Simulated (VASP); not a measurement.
# CsB (P-6m2) in VASP: notebook

The runs below take CsB through single point, relaxation of cell and atoms, with PBE.

Everything below comes from runs of VASP 6.6.1. Logs are shortened: lines on timing, memory, paths and dates and some standing lists are left out, and cuts for length are marked.

### Step 1. The cell of the first run

It takes space group P-6m2 (No. 187, hexagonal). The conventional cell has a = 3.845 Å, b = 3.845 Å, c = 6.041 Å, α = 90.00°, β = 90.00°, γ = 120.00°. Cs (site symmetry -6m2) has 6 B at 3.75 Å and 6 Cs at 3.85 Å within 4.9 Å. Within 4.9 Å of B (site symmetry -6m2) lie 6 Cs at 3.75 Å and 6 B at 3.85 Å.

The cell was generated, and may not be a known phase.

### Step 2. Single point, PBE

INCAR

```
PREC = Accurate
ENCUT = 500
EDIFF = 1E-6
ISMEAR = 0
SIGMA = 0.1
LREAL = F
LASPH = T
NELM = 120
ALGO = Normal
ISIF = 2
LWAVE = F
LCHARG = F
GGA = PE
NBANDS = 13
GGA_COMPAT = F
```

KPOINTS

```
Automatic mesh
0
Gamma
  6 6 4
```

POSCAR

```
CsB
1.0
    3.8453997600      0.0000000000      0.0000000000
   -1.9226998800      3.3302138800      0.0000000000
    0.0000000000      0.0000000000      6.0406257900
Cs B
1 1
Direct
    0.6666666700      0.3333333300      0.5000000000
    0.3333333300      0.6666666700      0.0000000000
```

Potentials or basis: VASP PAW PBE potentials, release 64 (Cs_sv, B).

On the command line:

```console
> cat potpaw_PBE.64/Cs_sv/POTCAR potpaw_PBE.64/B/POTCAR > POTCAR
> mpirun -np 1 vasp_std > vasp.out
```

OUTCAR:

```text
PREC = Accurate
   ENCUT = 500
   EDIFF = 1E-6
   ISMEAR = 0
   LREAL = F
   LASPH = T
   NELM = 120
   ISIF = 2
   GGA = PE

 ion  position               nearest neighbor table
   1  0.667  0.333  0.500-
   2  0.333  0.667  0.000-

  LATTYP: Found a hexagonal cell.
 ALAT       =     3.8453997600
 C/A-ratio  =     1.5708706941

  Lattice vectors:

 A1 = (   3.8453997600,   0.0000000000,   0.0000000000)
 A2 = (  -1.9226998800,   3.3302138800,   0.0000000000)
 A3 = (   0.0000000000,   0.0000000000,   6.0406257900)

Analysis of symmetry for initial positions (statically):
=====================================================================
 Subroutine PRICEL returns:
 Original cell was already a primitive cell.

 Routine SETGRP: Setting up the symmetry group for a
 hexagonal supercell.

 Subroutine GETGRP returns: Found 12 space group operations
 (whereof 12 operations were pure point group operations)
 out of a pool of 24 trial point group operations.

The static configuration has the point symmetry D_3h.

Analysis of symmetry for dynamics (positions and initial velocities):
=====================================================================
 Subroutine PRICEL returns:
 Original cell was already a primitive cell.

 Routine SETGRP: Setting up the symmetry group for a
 hexagonal supercell.

 Subroutine GETGRP returns: Found 12 space group operations
 (whereof 12 operations were pure point group operations)
 out of a pool of 24 trial point group operations.

The dynamic configuration has the point symmetry D_3h.

 Subroutine INISYM returns: Found 12 space group operations
 (whereof 12 operations are pure point group operations),
 and found     1 'primitive' translations

----------------------------------------------------------------------------------------

                                     Primitive cell

  volume of cell :      77.3563

  direct lattice vectors                    reciprocal lattice vectors
     3.845399760  0.000000000  0.000000000     0.260050986  0.150140507  0.000000000
    -1.922699880  3.330213880  0.000000000     0.000000000  0.300281014  0.000000000
     0.000000000  0.000000000  6.040625790     0.000000000  0.000000000  0.165545762

  length of vectors
     3.845399760  3.845399760  6.040625790     0.300281014  0.300281014  0.165545762

  position of ions in fractional coordinates (direct lattice)
     0.666666670  0.333333330  0.500000000
     0.333333330  0.666666670  0.000000000

  ion indices of the primitive-cell ions
   primitive index   ion index
                 1           1
                 2           2

----------------------------------------------------------------------------------------

 KPOINTS: Automatic mesh

Automatic generation of k-mesh.
 Grid dimensions read from file:
 generate k-points for:    6    6    4

 Generating k-lattice:

  Cartesian coordinates                     Fractional coordinates (reciprocal lattice)
     0.043341831  0.025023418  0.000000000     0.166666667 -0.000000000  0.000000000
     0.000000000  0.050046836  0.000000000     0.000000000  0.166666667  0.000000000
     0.000000000  0.000000000  0.041386441     0.000000000  0.000000000  0.250000000

  Length of vectors
     0.050046836  0.050046836  0.041386441

  Shift w.r.t. Gamma in fractional coordinates (k-lattice)
     0.000000000  0.000000000  0.000000000

 Subroutine IBZKPT returns following result:
 ===========================================

 Found     21 irreducible k-points:

 Following reciprocal coordinates:
            Coordinates               Weight
  0.000000  0.000000  0.000000      1.000000
  0.166667 -0.000000  0.000000      6.000000
  0.333333 -0.000000  0.000000      6.000000
  0.500000 -0.000000  0.000000      3.000000
  0.166667  0.166667  0.000000      6.000000
  0.333333  0.166667  0.000000     12.000000
[... 13 lines left out ...]
  0.333333  0.166667  0.500000     12.000000
  0.333333  0.333333  0.500000      2.000000
   k-points           NKPTS =     21   k-points in BZ     NKDIM =     21   number of bands    NBANDS=     13
   number of dos      NEDOS =    301   number of ions     NIONS =      2
   total plane-waves  NPLWV =  37632
   dimension x,y,z NGX =    28 NGY =   28 NGZ =   48
   dimension x,y,z NGXF=    56 NGYF=   56 NGZF=   96
   ions per type =               1   1
   NGX,Y,Z   is equivalent  to a cutoff of  12.11, 12.11, 13.21 a.u.
   NGXF,Y,Z  is equivalent  to a cutoff of  24.21, 24.21, 26.42 a.u.
 SYSTEM =  unknown system
   PREC   = accura    normal or accurate (medium, high low for compatibility)
   ISTART =      0    job   : 0-new  1-cont  2-samecut
   ICHARG =      2    charge: 1-file 2-atom 10-const
   ISPIN  =      1    spin polarized calculation?
   LNONCOLLINEAR =      F non collinear calculations
   LSORBIT =      F    spin-orbit coupling
   LASPH  =      T    aspherical Exc in radial PAW
   ENCUT  =  500.0 eV  36.75 Ry    6.06 a.u.   7.01  7.01 11.01*2*pi/ulx,y,z
   NELM   =    120;   NELMIN=  2; NELMDL= -5     # of ELM steps
   EDIFF  = 0.1E-05   stopping-criterion for ELM
   LREAL  =      F    real-space projection
   EDIFFG = 0.1E-04   stopping-criterion for IOM
   NSW    =      0    number of steps for IOM
   IBRION =     -1    ionic relax: 0-MD 1-quasi-New 2-CG
   NFREE  =      0    steps in history (QN), initial steepest desc. (CG)
   ISIF   =      2    stress and relaxation
   ISYM   =      2    0-nonsym 1-usesym 2-fastsym
   POTIM  = 0.5000    time-step for ionic-motion
   TEBEG  =    0.0;   TEEND  =   0.0 temperature during run
   PSTRESS=    0.0 pullay stress
   NELECT =      12.0000    total number of electrons
   NUPDOWN=      -1.0000    fix difference up-down
   EMIN   =  10.00;   EMAX   =-10.00  energy-range for DOS
   EFERMI =   0.00;   METHOD = LEGACY
   ISMEAR =     0;   SIGMA  =   0.10  broadening in eV -4-tet -1-fermi 0-gaus
   EFERMI_NEDOS =   21; number of points for ismear=-14 and -15
   IALGO  =     38    algorithm
   IMIX   =      4    mixing-type and parameters
     AMIX     =   0.40;   BMIX     =  1.00
     AMIX_MAG =   1.60;   BMIX_MAG =  1.00
  volume/ion in A,a.u.               =      38.68       261.01
  Fermi-wavevector in a.u.,A,eV,Ry     =   0.879637  1.662273 10.527656  0.773761
  Thomas-Fermi vector in A             =   1.999888
   LORBIT       =      0    0 simple, 1 ext, 2 COOP (PROOUT), +10 PAW based schemes
   GGA     = PE    functional components
   LHFCALC =     F    Hartree Fock is set to
   AEXX    =    0.0000 exact exchange contribution
   IVDW    =     0    specifies the selected vdW correction
   LEPSILON=     F    determine dielectric tensor
   LRPA    =     F    only Hartree local field effects (RPA)
 non-spin polarized calculation
 Gauss-broadening in eV      SIGMA  =   0.10
  energy-cutoff  :      500.00
  volume of cell :       77.36
 maximum number of plane-waves:      1972
 NGX is ok and might be reduce to    28
   NGX = 13   NGY = 13   NGZ = 23

 number of electron      12.0000000 magnetization

 Free energy of the ion-electron system (eV)
  ---------------------------------------------------
  ext. energy  EPLUGINS =         0.00000000
  ---------------------------------------------------
  free energy    TOTEN  =        -2.92265545 eV

  energy without entropy =       -2.90583354  energy(sigma->0) =       -2.91424450

 E-fermi :   1.3556     XC(G=0):  -7.6722

 val. band max:        1.3314296527   @ k =   0.3333  -0.0000   0.0000
 cond. band min:       1.3610024886   @ k =   0.3333   0.3333   0.0000
 fundamental gap:      0.0295728359
 Fermi energy:         1.3556080759

 k-point     1 :       0.0000    0.0000    0.0000
  band No.  band energies     occupation
      1     -21.9989      2.00000
      2      -8.6618      2.00000
      3      -7.8830      2.00000
      4      -7.8830      2.00000
      5      -4.4968      2.00000
      6       1.6970      0.00000
      7       2.1038      0.00000
      8       3.7210      0.00000
      9       3.7210      0.00000
     10       5.6205      0.00000
     11       5.6205      0.00000
     12       6.3687      0.00000
     13       8.4595      0.00000

 k-point     2 :       0.1667   -0.0000    0.0000
  band No.  band energies     occupation
      1     -21.9295      2.00000
      2      -8.5638      2.00000
      3      -8.4461      2.00000
      4      -8.0010      2.00000
      5      -4.2317      2.00000
      6       1.5975      0.00062
      7       2.6747      0.00000
      8       3.0286      0.00000
      9       3.6231      0.00000
     10       4.9051      0.00000
     11       6.3159      0.00000
     12       6.9178      0.00000
     13       7.1074      0.00000

 k-point     3 :       0.3333   -0.0000    0.0000
  band No.  band energies     occupation
      1     -21.7847      2.00000
      2      -9.3870      2.00000
      3      -8.3553      2.00000
      4      -8.2222      2.00000
      5      -3.6267      2.00000
      6       1.2701      1.77370
      7       1.3314      1.26760
      8       2.9045      0.00000
      9       3.3735      0.00000
     10       5.7751      0.00000
     11       6.3240      0.00000
     12       7.3368      0.00000
     13       7.4871      0.00000
[... 257 lines left out ...]
 k-point    20 :       0.3333    0.1667    0.5000
  band No.  band energies     occupation
      1     -21.7089      2.00000
      2      -9.5754      2.00000
      3      -8.6281      2.00000
      4      -8.2860      2.00000
      5      -3.3351      2.00000
      6       1.1018      1.99967
      7       1.7571      0.00000
      8       2.4396      0.00000
      9       3.7557      0.00000
     10       4.9975      0.00000
     11       6.2293      0.00000
     12       6.9156      0.00000
     13       7.0761      0.00000

 k-point    21 :       0.3333    0.3333    0.5000
  band No.  band energies     occupation
      1     -21.6708      2.00000
      2      -9.2807      2.00000
      3      -9.2641      2.00000
      4      -8.2198      2.00000
      5      -3.2109      2.00000
      6       1.0731      1.99994
      7       1.8251      0.00000
      8       2.0694      0.00000
      9       5.0090      0.00000
     10       5.4099      0.00000
     11       5.8547      0.00000
     12       6.0687      0.00000
     13       6.5504      0.00000

------------------------ aborting loop because EDIFF is reached ----------------------------------------

  FORCE on cell =-STRESS in cart. coord.  units (eV):
  Direction    XX          YY          ZZ          XY          YZ          ZX
  --------------------------------------------------------------------------------------
  -------------------------------------------------------------------------------------
  Total        0.3155942      0.3155942     -2.9292918      0.0000000      0.0000000      0.0000000
  in kB        6.5364807      6.5364807    -60.6705127      0.0000000      0.0000000      0.0000000
  external PRESSURE =     -15.8658504 kB  Pullay stress =       0.0000000 kB

 VOLUME and BASIS-vectors are now :
 -----------------------------------------------------------------------------
  energy-cutoff  :      500.00
  volume of cell :       77.36
      direct lattice vectors                 reciprocal lattice vectors
     3.845399760  0.000000000  0.000000000     0.260050986  0.150140507  0.000000000
    -1.922699880  3.330213880  0.000000000     0.000000000  0.300281014  0.000000000
     0.000000000  0.000000000  6.040625790     0.000000000  0.000000000  0.165545762

 POSITION                                       TOTAL-FORCE (eV/Angst)
 -----------------------------------------------------------------------------------
      1.92270      1.11007      3.02031         0.000000      0.000000      0.000000
     -0.00000      2.22014      0.00000        -0.000000      0.000000      0.000000
 -----------------------------------------------------------------------------------
    total drift:                               -0.000009      0.000005      0.000000

  FREE ENERGIE OF THE ION-ELECTRON SYSTEM (eV)
  ---------------------------------------------------
  free  energy   TOTEN  =        -2.9226554532 eV

  energy  without entropy=       -2.9058335442  energy(sigma->0) =       -2.91424450
```

It took 21 s on 1 thread of Intel Xeon 8259CL, shared host; peak memory 0.19 GiB.

What came out:

```yaml
Free_energy: -2.9227 eV
Pressure: -1.6 GPa
Band_gap_on_the_k_mesh: zero (bands 6 and 7 overlap by 0.54 eV)
```

Stress tensor (GPa, compression positive):
```
 0.65  0.00  0.00
 0.00  0.65  0.00
 0.00  0.00 -6.07
```

Levels at points of the mesh, in eV from the Fermi level:
| k point | band 2 | band 3 | band 4 | band 5 | band 6 | band 7 | band 8 | band 9 | band 10 | band 11 |
| --- | --- | --- | --- | --- | --- | --- | --- | --- | --- | --- |
| (0.00, 0.00, 0.00) | -10.02 | -9.24 | -9.24 | -5.85 | 0.34 | 0.75 | 2.37 | 2.37 | 4.26 | 4.26 |
| (0.50, 0.00, 0.00) | -11.16 | -9.68 | -9.60 | -4.58 | -0.81 | -0.19 | 1.16 | 1.89 | 3.96 | 5.72 |
| (0.00, 0.00, 0.50) | -10.13 | -9.24 | -9.24 | -5.33 | -1.16 | 1.68 | 2.45 | 2.45 | 4.00 | 4.00 |
| (0.50, 0.00, 0.50) | -11.14 | -9.68 | -9.64 | -4.70 | -0.52 | 0.09 | 1.67 | 1.79 | 3.25 | 4.87 |

Caveat: the stress differs along the axes, from -6 to 1 GPa; spin-orbit coupling is left out, which moves the levels of the heavy elements.

### Step 3. Single point, PBE

This run uses another cell than the first one, of 37.96 Å³/atom.

INCAR

```
PREC = Accurate
ENCUT = 500
EDIFF = 1E-6
ISMEAR = 0
SIGMA = 0.1
LREAL = False
LASPH = True
NELM = 120
ALGO = Normal
ISIF = 2
LWAVE = False
LCHARG = False
GGA = PE
NBANDS = 13
GGA_COMPAT = False
```

KPOINTS

```
Automatic mesh
0
Gamma
  12 12 14
```

POSCAR

```
CsB
1.0
    4.5157409270      0.0000000000      0.0000000000
   -2.2578704635      3.9107463597      0.0000000000
    0.0000000000      0.0000000000      4.2987790241
Cs B
1 1
Direct
    0.6666666667      0.3333333333      0.5000000000
    0.3333333333      0.6666666667      0.0000000000
```

Potentials or basis: VASP PAW PBE potentials, release 64 (Cs_sv, B).

On the command line:

```console
> cat potpaw_PBE.64/Cs_sv/POTCAR potpaw_PBE.64/B/POTCAR > POTCAR
> mpirun -np 1 vasp_std > vasp.out
```

Run time: 2.1 min. Hardware: 1 thread of Intel Xeon 8259CL, shared host; peak memory 0.29 GiB.

Results (log left out):

```yaml
Free_energy: -3.2908 eV
Pressure: 0.1 GPa
Band_gap_on_the_k_mesh: zero (bands 6 and 7 overlap by 0.83 eV)
```

Levels at points of the mesh, in eV from the Fermi level:
```csv
k point,band 4,band 5,band 6,band 7,band 8,band 9
"(0.00, 0.00, 0.00)",-8.59,-5.83,0.68,0.68,1.24,2.53
"(0.50, 0.00, 0.00)",-8.48,-4.88,-0.70,0.59,0.99,2.73
"(0.00, 0.00, 0.50)",-8.51,-4.56,-1.02,0.83,0.83,4.65
"(0.50, 0.00, 0.50)",-8.65,-5.24,-0.14,0.04,0.22,3.92
```

Caveat: spin-orbit coupling is left out, which moves the levels of the heavy elements.

### Step 4. Single point, PBE

This run uses another cell than the first one, of 37.96 Å³/atom.

INCAR

```
PREC = Accurate ; ENCUT = 500
EDIFF = 1E-6 ; ISMEAR = 0
SIGMA = 0.1 ; LREAL = F
LASPH = T ; NELM = 120
ALGO = Normal ; ISIF = 2
LWAVE = F ; LCHARG = F
GGA = PE ; NBANDS = 13
GGA_COMPAT = F
```

KPOINTS

```
Automatic mesh
0
Gamma
  18 18 10
```

POSCAR is that of step 3.

On the command line:

```console
> cat potpaw_PBE.64/Cs_sv/POTCAR potpaw_PBE.64/B/POTCAR > POTCAR
> mpirun -np 1 vasp_std > vasp.out
```

Run time: 3.4 min. Hardware: 1 thread of Intel Xeon 8259CL, shared host; peak memory 0.34 GiB.

The run converged. Its results:

```
Free energy            : -3.2913 eV
Pressure               : 0.1 GPa
Band gap on the k mesh : zero (bands 6 and 7 overlap by 0.87 eV)
```

Levels at points of the mesh, in eV from the Fermi level:
```
           k point  band 3  band 4  band 5  band 6  band 7  band 8  band 9  band 10
(0.00, 0.00, 0.00)   -8.59   -8.59   -5.83    0.68    0.68    1.24    2.53     3.76
(0.50, 0.00, 0.00)   -8.76   -8.48   -4.88   -0.70    0.59    0.99    2.73     5.89
(0.00, 0.00, 0.50)   -8.51   -8.51   -4.56   -1.02    0.83    0.83    4.65     4.65
(0.50, 0.00, 0.50)   -9.16   -8.65   -5.24   -0.14    0.04    0.22    3.92     5.39
```

Caveat: spin-orbit coupling is left out, which moves the levels of the heavy elements.

### Step 5. Relaxation of cell and atoms, PBE

INCAR

```
  PREC = Accurate
  ENCUT = 500
  EDIFF = 1E-7
  ISMEAR = 0
  SIGMA = 0.1
  LREAL = False
  LASPH = True
  NELM = 120
  ALGO = Normal
  ISIF = 3
  LWAVE = False
  LCHARG = False
  GGA = PE
  IBRION = 2
  NSW = 100
  EDIFFG = -0.01
  GGA_COMPAT = False
  NELMIN = 4
```

KPOINTS is that of step 4.

POSCAR

```
CsB
1.0
    3.8453997600      0.0000000000      0.0000000000
   -1.9226998800      3.3302138800      0.0000000000
    0.0000000000      0.0000000000      6.0406257900
Cs B
1 1
Direct
    0.6666666700      0.3333333300      0.5000000000
    0.3333333300      0.6666666700      0.0000000000
```

On the command line:

```console
> cat potpaw_PBE.64/Cs_sv/POTCAR potpaw_PBE.64/B/POTCAR > POTCAR
> mpirun -np 1 vasp_std > vasp.out
```

It took 33 min on 1 thread of Intel Xeon 8259CL, shared host; peak memory 0.35 GiB.

Results (log left out):

```yaml
Free_energy: -3.2901 eV
Relaxed_volume: 38.10 Å³/atom
Relaxed_cell: a = 4.524 Å, b = 4.524 Å, c = 4.298 Å, α = 90.00°, β = 90.00°, γ = 120.00°
Space_group_after_relaxing_to_0.1_Å: P-6m2 (No. 187)
Energy_gained_by_relaxing: 188.6 meV/atom
Ionic_steps: 17
Pressure_after_relaxing: 0.0 GPa
Band_gap_on_the_k_mesh: zero (bands 6 and 7 overlap by 0.86 eV)
```

Step by step:
| step | energy change (eV) | largest force (eV/Å) | pressure (GPa) | volume (Å³) |
| --- | --- | --- | --- | --- |
| 1 | 0.0000 | 0.0000 | -1.59 | 77.36 |
| 2 | -0.1838 | 0.0000 | -1.15 | 72.99 |
| 3 | -0.2951 | 0.0000 | -0.43 | 68.76 |
| 4 | -0.2578 | 0.0000 | 2.81 | 59.87 |
| 5 | -0.3258 | 0.0000 | 0.70 | 64.85 |
| 6 | -0.3261 | 0.0000 | 0.60 | 65.14 |
| 7 | -0.3325 | 0.0000 | 0.40 | 66.57 |
| 8 | -0.3426 | 0.0000 | -0.08 | 70.95 |
| 9 | -0.3439 | 0.0000 | -0.24 | 72.89 |
| 10 | -0.3514 | 0.0000 | -0.11 | 73.33 |
| 11 | -0.3716 | 0.0000 | 0.12 | 74.30 |
| 12 | -0.3519 | 0.0000 | 0.46 | 74.61 |
| 13 | -0.3761 | 0.0000 | 0.21 | 74.66 |
| 14 | -0.3762 | 0.0000 | -0.09 | 77.51 |
| 15 | -0.3770 | 0.0000 | 0.04 | 76.12 |
| 16 | -0.3770 | 0.0000 | 0.05 | 76.09 |
| 17 | -0.3771 | 0.0000 | 0.02 | 76.19 |

Final structure:
```cif
data_structure
_symmetry_space_group_name_H-M 'P 1'
_symmetry_Int_Tables_number 1
_cell_length_a 4.5244
_cell_length_b 4.5244
_cell_length_c 4.2980
_cell_angle_alpha 90.000
_cell_angle_beta 90.000
_cell_angle_gamma 120.000
_cell_volume 76.19
loop_
_atom_site_label
_atom_site_type_symbol
_atom_site_fract_x
_atom_site_fract_y
_atom_site_fract_z
_atom_site_occupancy
Cs1 Cs 0.66667 0.33333 0.50000 1
B1 B 0.33333 0.66667 0.00000 1
```

Levels at points of the mesh, in eV from the Fermi level:
```
           k point  band 4  band 5  band 6  band 7  band 8  band 9
(0.00, 0.00, 0.00)   -8.59   -5.82    0.68    0.68    1.24    2.54
(0.50, 0.00, 0.00)   -8.48   -4.88   -0.70    0.60    0.99    2.73
(0.00, 0.00, 0.50)   -8.51   -4.57   -1.01    0.83    0.83    4.65
(0.50, 0.00, 0.50)   -8.65   -5.23   -0.14    0.04    0.22    3.91
```

Caveat: a cell axis changed by over 15 % at a fixed basis, so the end point is rough; spin-orbit coupling is left out, which moves the levels of the heavy elements.

### Step 6. The runs side by side

```csv
task,cell,k mesh,gap on the mesh (eV),pressure (GPa)
single point,"a = 3.845, b = 3.845, c = 6.041 Å, angles 90.0, 90.0, 120.0°, 2 atoms",6 × 6 × 4,none,-1.6
single point,"a = 4.516, b = 4.516, c = 4.299 Å, angles 90.0, 90.0, 120.0°, 2 atoms",12 × 12 × 14,none,0.1
single point,"a = 4.516, b = 4.516, c = 4.299 Å, angles 90.0, 90.0, 120.0°, 2 atoms",18 × 18 × 10,none,0.1
relaxation of cell and atoms,"relaxed from a = 3.845, b = 3.845, c = 6.041 Å, angles 90.0, 90.0, 120.0°, 2 atoms",18 × 18 × 10,none,0.0
```

Alike in all rows: level PBE; potentials or basis VASP PAW PBE potentials, release 64 (Cs_sv, B); no spin polarisation; cutoff (eV) 500; smearing gaussian 0.1 eV.

Caveats: spin-orbit coupling is left out, which moves the levels of the heavy elements; the stress differs along the axes, from -6 to 1 GPa (at least some runs); a cell axis changed by over 15 % at a fixed basis, so the end point is rough (at least some runs).

Total energies depend on the potentials used, so only differences within one code and one set of settings carry meaning.

The gap in the log of VASP goes by the Fermi energy; the results here count the filled bands.